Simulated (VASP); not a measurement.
Set up this calculation in VASP 6.6.1, as the native input.

```yaml
Task: single point
Functional: PBE
Potentials_or_basis: VASP PAW PBE potentials, release 64 (Y_sv, N)
Cutoff: 600 eV
k_mesh: 9 × 9 × 9
Occupations: gaussian, width 0.014 eV
Spin: no spin polarisation
Dipole_correction: no
Further_INCAR_settings: ALGO = Normal; EDIFF = 1e-06; NBANDS = 15
```

The structure of YN lies in POSCAR:

```
YN
1.0
    0.0000000000      2.4385000000      2.4385000000
    2.4385000000      0.0000000000      2.4385000000
    2.4385000000      2.4385000000      0.0000000000
Y N
1 1
Direct
    0.0000000000      0.0000000000      0.0000000000
    0.5000000000      0.5000000000      0.5000000000
```

These files were run (other wordings do the same):

INCAR

```
SYSTEM = YN
ALGO = Normal
EDIFF = 1E-6
ENCUT = 600
GGA = PE
GGA_COMPAT = .False.
ISIF = 2
ISMEAR = 0
LASPH = .True.
LCHARG = .True.
LELF = .True.
LREAL = .False.
LVHAR = .True.
LWAVE = .False.
NBANDS = 15
NELM = 120
PREC = Accurate
SIGMA = 0.014
```

KPOINTS

```
k-points
0
Gamma
  9 9 9
  0 0 0
```

Potentials or basis: VASP PAW PBE potentials, release 64 (Y_sv, N).

Launch:

```sh
$ cat potpaw_PBE.64/Y_sv/POTCAR potpaw_PBE.64/N/POTCAR > POTCAR
$ mpirun -np 1 vasp_std > vasp.out
```

It gave:

```
Pressure               : 2.7 GPa
Band gap on the k mesh : 0.23 eV, indirect (least direct gap 0.64 eV)
```

Wall time 13 s on 1 thread of Intel(R) Xeon(R) 6975P-C (Granite Rapids), on a shared host, peak memory 0.18 GiB.
